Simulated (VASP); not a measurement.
# Si2Ni (Immm) in VASP: further runs

The runs below take Si2Ni through single point, with PBE.

Program: VASP 6.6.1. These are calculated values, not measurements. Logs are shortened: lines on timing, memory, paths and dates and some standing lists are left out, and cuts for length are marked.

## Step 1: The cell of the first run

Symmetry: Immm, No. 71, orthorhombic system. The conventional cell has a = 3.563 Å, b = 4.140 Å, c = 5.447 Å, α = 90.00°, β = 90.00°, γ = 90.00°. Si (site symmetry mm2) has 4 Ni at 2.24 to 2.48 Å and 6 Si at 2.72 to 2.73 Å within 3.0 Å. Ni (site symmetry mmm) has 8 Si at 2.24 to 2.48 Å within 3.0 Å.

## Step 2: Single point, PBE (strain -0.1500 x Voigt [0, 0, 0, 1, 0, 0])

The input, INCAR:

```
ALGO = Normal ; EDIFF = 1E-6
ENCUT = 520 ; GGA = PE
ISIF = 2 ; ISMEAR = 0
LASPH = True ; LCHARG = False
LREAL = False ; LWAVE = False
NBANDS = 16 ; NELM = 100
PREC = Accurate ; SIGMA = 0.15
```

The input, KPOINTS:

```
k-points
0
Gamma
  16 16 16
```

The input, POSCAR:

```
Si2Ni
1.0
    0.0000000000      2.5191569329      2.5191569329
    2.7234129004     -0.2042559675      2.7234129004
    2.7234129004      2.7234129004     -0.2042559675
Si Ni
2 1
Direct
    0.2500000000      0.2500000000      0.2500000000
    0.7500000000      0.7500000000      0.7500000000
    0.0000000000      0.0000000000      0.0000000000
```

Potentials or basis: VASP PAW PBE potentials, release 64 (Si, Ni).

Run with:

```
$ cat potpaw_PBE.64/Si/POTCAR potpaw_PBE.64/Ni/POTCAR > POTCAR
$ mpirun -np 1 vasp_std > vasp.out
```

OUTCAR:

```text
EDIFF = 1E-6
   ENCUT = 520
   GGA = PE
   ISIF = 2
   ISMEAR = 0
   LASPH = True
   LREAL = False
   NELM = 100
   PREC = Accurate

 ion  position               nearest neighbor table
   1  0.250  0.250  0.250-   3 2.24   3 2.24   3 2.48   3 2.48   2 2.72   2 2.72   2 2.73   2 2.73
                             2 2.73   2 2.73
   2  0.750  0.750  0.750-   3 2.24   3 2.24   3 2.48   3 2.48   1 2.72   1 2.72   1 2.73   1 2.73
                             1 2.73   1 2.73
   3  0.000  0.000  0.000-   2 2.24   1 2.24   2 2.24   1 2.24   2 2.48   1 2.48   1 2.48   2 2.48

  LATTYP: Found a body centered orthorhombic cell.
 ALAT       =     3.5626259003
 B/A-ratio  =     1.1621621621
 C/A-ratio  =     1.5288795269

  Lattice vectors:

 A1 = (  -2.7234129004,   0.2042559675,  -2.7234129004)
 A2 = (  -2.7234129004,  -0.2042559675,   2.7234129004)
 A3 = (   2.7234129004,   2.7234129004,  -0.2042559675)

Analysis of symmetry for initial positions (statically):
=====================================================================
 Subroutine PRICEL returns:
 Original cell was already a primitive cell.

 Routine SETGRP: Setting up the symmetry group for a
 body centered orthorhombic supercell.

 Subroutine GETGRP returns: Found  8 space group operations
 (whereof  8 operations were pure point group operations)
 out of a pool of  8 trial point group operations.

The static configuration has the point symmetry D_2h.

Analysis of symmetry for dynamics (positions and initial velocities):
=====================================================================
 Subroutine PRICEL returns:
 Original cell was already a primitive cell.

 Routine SETGRP: Setting up the symmetry group for a
 body centered orthorhombic supercell.

 Subroutine GETGRP returns: Found  8 space group operations
 (whereof  8 operations were pure point group operations)
 out of a pool of  8 trial point group operations.

The dynamic configuration has the point symmetry D_2h.

 Subroutine INISYM returns: Found  8 space group operations
 (whereof  8 operations are pure point group operations),
 and found     1 'primitive' translations

----------------------------------------------------------------------------------------

                                     Primitive cell

  volume of cell :      40.1717

  direct lattice vectors                    reciprocal lattice vectors
     0.000000000  2.519156933  2.519156933    -0.183593167  0.198479100  0.198479100
     2.723412900 -0.204255967  2.723412900     0.183593167 -0.170784342  0.170784342
     2.723412900  2.723412900 -0.204255967     0.183593167  0.170784342 -0.170784342

  length of vectors
     3.562625900  3.856899811  3.856899811     0.335401785  0.303382652  0.303382652

  position of ions in fractional coordinates (direct lattice)
     0.250000000  0.250000000  0.250000000
     0.750000000  0.750000000  0.750000000
     0.000000000  0.000000000  0.000000000

  ion indices of the primitive-cell ions
   primitive index   ion index
                 1           1
                 2           2
                 3           3

----------------------------------------------------------------------------------------

 KPOINTS: k-points

Automatic generation of k-mesh.
 Grid dimensions read from file:
 generate k-points for:   16   16   16

 Generating k-lattice:

  Cartesian coordinates                     Fractional coordinates (reciprocal lattice)
    -0.011474573  0.012404944  0.012404944     0.062500000  0.000000000  0.000000000
     0.011474573 -0.010674021  0.010674021     0.000000000  0.062500000 -0.000000000
     0.011474573  0.010674021 -0.010674021     0.000000000 -0.000000000  0.062500000

  Length of vectors
     0.020962612  0.018961416  0.018961416

  Shift w.r.t. Gamma in fractional coordinates (k-lattice)
     0.000000000  0.000000000  0.000000000

 Subroutine IBZKPT returns following result:
 ===========================================

 Found    621 irreducible k-points:

 Following reciprocal coordinates:
            Coordinates               Weight
  0.000000  0.000000  0.000000      1.000000
  0.062500  0.000000 -0.000000      4.000000
  0.125000  0.000000 -0.000000      4.000000
  0.187500 -0.000000 -0.000000      4.000000
  0.250000  0.000000 -0.000000      4.000000
  0.312500 -0.000000 -0.000000      4.000000
[... 16 lines left out ...]
 -0.187500  0.062500 -0.000000      8.000000
 -0.125000  0.062500  0.000000      8.000000
 [... further k-points ...]
   k-points           NKPTS =    621   k-points in BZ     NKDIM =    621   number of bands    NBANDS=     16
   number of dos      NEDOS =    301   number of ions     NIONS =      3
   total plane-waves  NPLWV =  25200
   dimension x,y,z NGX =    28 NGY =   30 NGZ =   30
   dimension x,y,z NGXF=    56 NGYF=   60 NGZF=   60
   ions per type =               2   1
   NGX,Y,Z   is equivalent  to a cutoff of  13.07, 12.93, 12.93 a.u.
   NGXF,Y,Z  is equivalent  to a cutoff of  26.13, 25.86, 25.86 a.u.
 SYSTEM =  unknown system
   PREC   = accura    normal or accurate (medium, high low for compatibility)
   ISTART =      0    job   : 0-new  1-cont  2-samecut
   ICHARG =      2    charge: 1-file 2-atom 10-const
   ISPIN  =      1    spin polarized calculation?
   LNONCOLLINEAR =      F non collinear calculations
   LSORBIT =      F    spin-orbit coupling
   LASPH  =      T    aspherical Exc in radial PAW
   ENCUT  =  520.0 eV  38.22 Ry    6.18 a.u.   6.62  7.17  7.17*2*pi/ulx,y,z
   NELM   =    100;   NELMIN=  2; NELMDL= -5     # of ELM steps
   EDIFF  = 0.1E-05   stopping-criterion for ELM
   LREAL  =      F    real-space projection
   EDIFFG = 0.1E-04   stopping-criterion for IOM
   NSW    =      0    number of steps for IOM
   IBRION =     -1    ionic relax: 0-MD 1-quasi-New 2-CG
   NFREE  =      0    steps in history (QN), initial steepest desc. (CG)
   ISIF   =      2    stress and relaxation
   ISYM   =      2    0-nonsym 1-usesym 2-fastsym
   POTIM  = 0.5000    time-step for ionic-motion
   TEBEG  =    0.0;   TEEND  =   0.0 temperature during run
   PSTRESS=    0.0 pullay stress
   NELECT =      18.0000    total number of electrons
   NUPDOWN=      -1.0000    fix difference up-down
   EMIN   =  10.00;   EMAX   =-10.00  energy-range for DOS
   EFERMI =   0.00;   METHOD = LEGACY
   ISMEAR =     0;   SIGMA  =   0.15  broadening in eV -4-tet -1-fermi 0-gaus
   EFERMI_NEDOS =   21; number of points for ismear=-14 and -15
   IALGO  =     38    algorithm
   IMIX   =      4    mixing-type and parameters
     AMIX     =   0.40;   BMIX     =  1.00
     AMIX_MAG =   1.60;   BMIX_MAG =  1.00
  volume/ion in A,a.u.               =      13.39        90.36
  Fermi-wavevector in a.u.,A,eV,Ry     =   1.252734  2.367324 21.352192  1.569342
  Thomas-Fermi vector in A             =   2.386620
   LORBIT       =      0    0 simple, 1 ext, 2 COOP (PROOUT), +10 PAW based schemes
   GGA     = PE    functional components
   LHFCALC =     F    Hartree Fock is set to
   AEXX    =    0.0000 exact exchange contribution
   IVDW    =     0    specifies the selected vdW correction
   LEPSILON=     F    determine dielectric tensor
   LRPA    =     F    only Hartree local field effects (RPA)
 non-spin polarized calculation
 Gauss-broadening in eV      SIGMA  =   0.15
  energy-cutoff  :      520.00
  volume of cell :       40.17
 maximum number of plane-waves:      1104
   NGX = 13   NGY = 15   NGZ = 15

 number of electron      17.9999997 magnetization

 Free energy of the ion-electron system (eV)
  ---------------------------------------------------
  ext. energy  EPLUGINS =         0.00000000
  ---------------------------------------------------
  free energy    TOTEN  =       -17.06442384 eV

  energy without entropy =      -17.05380150  energy(sigma->0) =      -17.05911267

 E-fermi :  10.0338     XC(G=0): -11.5152

 val. band max:       10.0323983307   @ k =   0.3750   0.2500   0.0625
 cond. band min:      10.0368470651   @ k =   0.3750   0.5000  -0.0000
 fundamental gap:      0.0044487343
 Fermi energy:        10.0337788835

 k-point     1 :       0.0000    0.0000    0.0000
  band No.  band energies     occupation
      1      -3.4864      2.00000
      2       4.8759      2.00000
      3       4.9946      2.00000
      4       5.2188      2.00000
      5       6.7140      2.00000
      6       6.7940      2.00000
[... 8 lines left out ...]
     15      15.1282      0.00000
     16      15.3927      0.00000

 k-point     2 :       0.0625    0.0000   -0.0000
  band No.  band energies     occupation
      1      -3.4226      2.00000
      2       4.8978      2.00000
      3       4.9591      2.00000
      4       5.1657      2.00000
      5       6.6945      2.00000
      6       6.7728      2.00000
[... 8 lines left out ...]
     15      14.9508      0.00000
     16      15.0207      0.00000

 k-point     3 :       0.1250    0.0000   -0.0000
  band No.  band energies     occupation
      1      -3.2318      2.00000
      2       4.7081      2.00000
      3       4.9610      2.00000
      4       5.1760      2.00000
      5       6.6452      2.00000
      6       6.7173      2.00000
[... 8 lines left out ...]
     15      14.8430      0.00000
     16      15.6673      0.00000

 k-point     4 :       0.1875   -0.0000   -0.0000
  band No.  band energies     occupation
      1      -2.9160      2.00000
      2       4.2576      2.00000
      3       5.0569      2.00000
      4       5.2709      2.00000
      5       6.5871      2.00000
      6       6.6503      2.00000
[... 8 lines left out ...]
     15      15.0593      0.00000
     16      16.7371      0.00000
[... 324 lines left out ...]
 k-point    22 :      -0.2500    0.0625    0.0000
  band No.  band energies     occupation
      1      -2.2817      2.00000
      2       3.4274      2.00000
      3       5.0794      2.00000
      4       5.4715      2.00000
      5       6.4417      2.00000
      6       6.7081      2.00000
[... 8 lines left out ...]
     15      16.6091      0.00000
     16      17.6987      0.00000

 k-point    23 :      -0.1875    0.0625   -0.0000
  band No.  band energies     occupation
      1      -2.7532      2.00000
      2       4.0037      2.00000
      3       5.0194      2.00000
      4       5.3400      2.00000
      5       6.4963      2.00000
      6       6.7124      2.00000
[... 8 lines left out ...]
     15      15.8283      0.00000
     16      16.6360      0.00000

 k-point    24 :      -0.1250    0.0625    0.0000
  band No.  band energies     occupation
      1      -3.1052      2.00000
      2       4.4247      2.00000
      3       4.9860      2.00000
      4       5.2367      2.00000
      5       6.5766      2.00000
      6       6.7468      2.00000
[... 8 lines left out ...]
     15      15.2690      0.00000
     16      15.7550      0.00000

 [... further k-points ...]

------------------------ aborting loop because EDIFF is reached ----------------------------------------

  FORCE on cell =-STRESS in cart. coord.  units (eV):
  Direction    XX          YY          ZZ          XY          YZ          ZX
  --------------------------------------------------------------------------------------
  -------------------------------------------------------------------------------------
  Total        0.4646042      1.1728208      1.1728208     -0.0000000      3.9881306      0.0000000
  in kB       18.5298992     46.7758373     46.7758373     -0.0000000    159.0593839      0.0000000
  external PRESSURE =      37.3605246 kB  Pullay stress =       0.0000000 kB

 VOLUME and BASIS-vectors are now :
 -----------------------------------------------------------------------------
  energy-cutoff  :      520.00
  volume of cell :       40.17
      direct lattice vectors                 reciprocal lattice vectors
     0.000000000  2.519156933  2.519156933    -0.183593167  0.198479100  0.198479100
     2.723412900 -0.204255967  2.723412900     0.183593167 -0.170784342  0.170784342
     2.723412900  2.723412900 -0.204255967     0.183593167  0.170784342 -0.170784342

 POSITION                                       TOTAL-FORCE (eV/Angst)
 -----------------------------------------------------------------------------------
      1.36171      1.25958      1.25958         1.203255     -0.000000     -0.000000
      4.08512      3.77874      3.77874        -1.203255      0.000000      0.000000
      0.00000      0.00000      0.00000         0.000000     -0.000000     -0.000000
 -----------------------------------------------------------------------------------
    total drift:                               -0.000000     -0.000000      0.000000

  FREE ENERGIE OF THE ION-ELECTRON SYSTEM (eV)
  ---------------------------------------------------
  free  energy   TOTEN  =       -17.0644238366 eV

  energy  without entropy=      -17.0538014974  energy(sigma->0) =      -17.05911267
```

Run time: 13 min. Hardware: 1 thread of Intel Xeon 8259CL, shared host; peak memory 0.48 GiB.

What came out:

```yaml
Free_energy: -17.0644 eV
Pressure: 3.7 GPa
Largest_force: 1.203 eV/Å
Band_gap_on_the_k_mesh: zero (bands 9 and 10 overlap by 2.52 eV)
```

Forces in eV/Å, atoms in the order of the input:
```
Si   1.203  0.000  0.000
Si  -1.203  0.000  0.000
Ni   0.000  0.000  0.000
```

Stress tensor (GPa, compression positive):
```
 1.85  0.00  0.00
 0.00  4.68 15.91
 0.00 15.91  4.68
```

Caveat: the cell differs from its parent crystal (strain -0.1500 x Voigt [0, 0, 0, 1, 0, 0]); the cell stands under pressure; forces of over 1 eV/Å act on the atoms, so gaps and moduli don't describe the material at rest. Spin polarisation is off, so any magnetic state and its effect on volume and gap are missing.

(Continued in part 2 of 2.)
